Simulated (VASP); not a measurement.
# Al2O3 (R3m) in VASP: notebook, part 2 of 2

VASP 6.6.1. Earlier steps stand in the parts before.

## 4. Single point, PBEsol

This run uses another cell than the first one, of 9.00 Å³/atom.

Contents of INCAR:

```
SYSTEM = Al2O3
PREC     = Accurate       ! precision mode
ENCUT    = 520            ! plane-wave cutoff, eV
EDIFF    = 1E-6           ! SCF threshold, eV
ISMEAR   = 0              ! smearing method
SIGMA    = 0.1            ! smearing width, eV
LREAL    = .FALSE.        ! projectors in reciprocal space
LASPH    = .TRUE.         ! aspherical terms in the spheres
NELM     = 100            ! most SCF steps
ALGO     = Normal         ! electronic algorithm
ISIF     = 2              ! what is computed and relaxed
LWAVE    = .FALSE.        ! write WAVECAR
LCHARG   = .TRUE.         ! write CHGCAR
GGA      = PS             ! functional
LELF     = .TRUE.         ! ELF
LVHAR    = .TRUE.       
NBANDS   = 20             ! bands
```

Contents of KPOINTS:

```
Automatic mesh
0
G
  6 6 6
  0 0 0
```

Contents of POSCAR:

```
Al2O3
1.0
    1.5008432480      0.8665122532      5.7667137800
   -1.5008432480      0.8665122532      5.7667137800
    0.0000000000     -1.7330245065      5.7667137800
Al O
2 3
Direct
    0.8070612800      0.8070612800      0.8070612800
    0.3067396100      0.3067396100      0.3067396100
    0.9718274100      0.9718274100      0.9718274100
    0.4178758700      0.4178758700      0.4178758700
    0.1934948100      0.1934948100      0.1934948100
```

Potentials or basis: VASP PAW PBE potentials, release 64 (Al, O).

On the command line:

```console
$ cat potpaw_PBE.64/Al/POTCAR potpaw_PBE.64/O/POTCAR > POTCAR
$ mpirun -np 1 vasp_std > vasp.out
```

OUTCAR:

```text
SYSTEM = Al2O3
   PREC = Accurate
   ENCUT = 520
   EDIFF = 1E-6
   ISMEAR = 0
   LREAL = .FALSE.
   LASPH = .TRUE.
   NELM = 100
   ISIF = 2
   GGA = PS

 ion  position               nearest neighbor table
   1  0.807  0.807  0.807-   5 1.96   5 1.96   5 1.96   4 1.98   4 1.98   4 1.98   2 3.36   2 3.36
                             2 3.36
   2  0.307  0.307  0.307-   3 1.73   3 1.73   3 1.73   4 1.92   5 1.96   1 3.36   1 3.36   1 3.36

   3  0.972  0.972  0.972-   2 1.73   2 1.73   2 1.73
   4  0.418  0.418  0.418-   2 1.92   1 1.98   1 1.98   1 1.98
   5  0.193  0.193  0.193-   2 1.96   1 1.96   1 1.96   1 1.96

  LATTYP: Found a trigonal (rhomboedric) cell.
 ALAT       =     6.0214916558
 COS(alpha) =     0.8757511181

  Lattice vectors:

 A1 = (   1.5008432480,   0.8665122532,   5.7667137800)
 A2 = (  -1.5008432480,   0.8665122532,   5.7667137800)
 A3 = (   0.0000000000,  -1.7330245065,   5.7667137800)

Analysis of symmetry for initial positions (statically):
=====================================================================
 Subroutine PRICEL returns:
[... 181 lines left out ...]
 cond. band min:      10.4151382358   @ k =   0.0000   0.0000   0.0000
 fundamental gap:      4.1824768337
 Fermi energy:         6.6370726266

 k-point     1 :       0.0000    0.0000    0.0000
  band No.  band energies     occupation
      1     -13.5764      2.00000
      2     -11.7937      2.00000
      3     -10.6350      2.00000
      4       1.1533      2.00000
      5       1.7128      2.00000
      6       2.3284      2.00000
[... 541 lines left out ...]
     19      19.6730      0.00000
     20      21.0597      0.00000

 [... further k-points ...]

------------------------ aborting loop because EDIFF is reached ----------------------------------------

  FORCE on cell =-STRESS in cart. coord.  units (eV):
  Direction    XX          YY          ZZ          XY          YZ          ZX
  --------------------------------------------------------------------------------------
  -------------------------------------------------------------------------------------
  Total        0.9580977      0.9580977      0.4110274     -0.0000000     -0.0000000      0.0000000
  in kB       34.1138454     34.1138454     14.6349647     -0.0000000     -0.0000000      0.0000000
  external PRESSURE =      27.6208852 kB  Pullay stress =       0.0000000 kB

 VOLUME and BASIS-vectors are now :
 -----------------------------------------------------------------------------
  energy-cutoff  :      520.00
  volume of cell :       45.00
      direct lattice vectors                 reciprocal lattice vectors
     1.500843248  0.866512253  5.766713780     0.333146050  0.192341962  0.057802996
    -1.500843248  0.866512253  5.766713780    -0.333146050  0.192341962  0.057802996
     0.000000000 -1.733024507  5.766713780     0.000000000 -0.384683923  0.057802996

 POSITION                                       TOTAL-FORCE (eV/Angst)
 -----------------------------------------------------------------------------------
      0.00000     -0.00000     13.96227         0.000000      0.000000     -0.019575
      0.00000     -0.00000      5.30664         0.000000      0.000000     -0.000194
      0.00000     -0.00000     16.81275         0.000000      0.000000     -0.011982
      0.00000     -0.00000      7.22931         0.000000      0.000000     -0.028466
      0.00000     -0.00000      3.34749         0.000000     -0.000000      0.060217
 -----------------------------------------------------------------------------------
    total drift:                                0.000000     -0.000000      0.000066

  FREE ENERGIE OF THE ION-ELECTRON SYSTEM (eV)
  ---------------------------------------------------
  free  energy   TOTEN  =       -38.7825156504 eV

  energy  without entropy=      -38.7825156504  energy(sigma->0) =      -38.78251565
```

OSZICAR:

```text
N       E                     dE             d eps       ncg     rms          rms(c)
DAV:   1     0.807766815396E+02    0.80777E+02   -0.12440E+04  1280   0.111E+03
DAV:   2    -0.383617513235E+02   -0.11914E+03   -0.11627E+03  1508   0.240E+02
DAV:   3    -0.429894687230E+02   -0.46277E+01   -0.46145E+01  1692   0.472E+01
DAV:   4    -0.430133239122E+02   -0.23855E-01   -0.23853E-01  1592   0.378E+00
DAV:   5    -0.430135532745E+02   -0.22936E-03   -0.22936E-03  1660   0.359E-01    0.123E+01
DAV:   6    -0.388544912775E+02    0.41591E+01   -0.12466E+01  1456   0.247E+01    0.465E+00
DAV:   7    -0.388097205636E+02    0.44771E-01   -0.34125E-01  1532   0.382E+00    0.239E+00
DAV:   8    -0.387832956983E+02    0.26425E-01   -0.31803E-02  1540   0.181E+00    0.712E-01
DAV:   9    -0.387822328255E+02    0.10629E-02   -0.74737E-03  1632   0.721E-01    0.216E-01
DAV:  10    -0.387825381913E+02   -0.30537E-03   -0.67071E-04  1496   0.189E-01    0.752E-02
DAV:  11    -0.387825095327E+02    0.28659E-04   -0.12735E-04  1560   0.104E-01    0.367E-02
DAV:  12    -0.387825157601E+02   -0.62274E-05   -0.20209E-05  1472   0.348E-02    0.531E-03
DAV:  13    -0.387825156504E+02    0.10971E-06   -0.10036E-06  1184   0.956E-03
   1 F= -.38782516E+02 E0= -.38782516E+02  d E =-.206136E-10
```

It took 52 s on 1 thread of Intel Xeon 6975P-C (Granite Rapids), shared host; peak memory 0.28 GiB.

Results:

```yaml
Free_energy: -38.7825 eV
Pressure: 2.8 GPa
Largest_force: 0.060 eV/Å
Band_gap_on_the_k_mesh: 4.18 eV
```

Forces on the atoms (eV/Å):
```
Al   0.000  0.000 -0.020
Al   0.000  0.000  0.000
O    0.000  0.000 -0.012
O    0.000  0.000 -0.028
O    0.000  0.000  0.060
```

Stress tensor (GPa, compression positive):
```
3.41 0.00 0.00
0.00 3.41 0.00
0.00 0.00 1.46
```

Caveat: the PAW data sets were made with another functional, which shifts forces and pressure a little.

## 5. Overview

```tsv
task	cell	k mesh	cutoff (eV)	smearing	gap on the mesh (eV)	pressure (GPa)
single point	a = 6.031 Å, angles 29.0°, 5 atoms, atomic positions A	12 × 12 × 12	520	gaussian 0.02 eV	4.08	0.2
relaxation of cell and atoms	relaxed from a = 6.021 Å, angles 28.9°, 5 atoms, atomic positions B	12 × 12 × 12	600	gaussian 0.02 eV	4.08	0.0
single point	a = 6.021 Å, angles 28.9°, 5 atoms, atomic positions B	6 × 6 × 6	520	gaussian 0.1 eV	4.18	2.8
```

Alike in all rows: level PBEsol; potentials or basis VASP PAW PBE potentials, release 64 (Al, O); no spin polarisation.

Caveats: the PAW data sets were made with another functional, which shifts forces and pressure a little.

Total energies depend on the potentials used, so only differences within one code and one set of settings carry meaning.
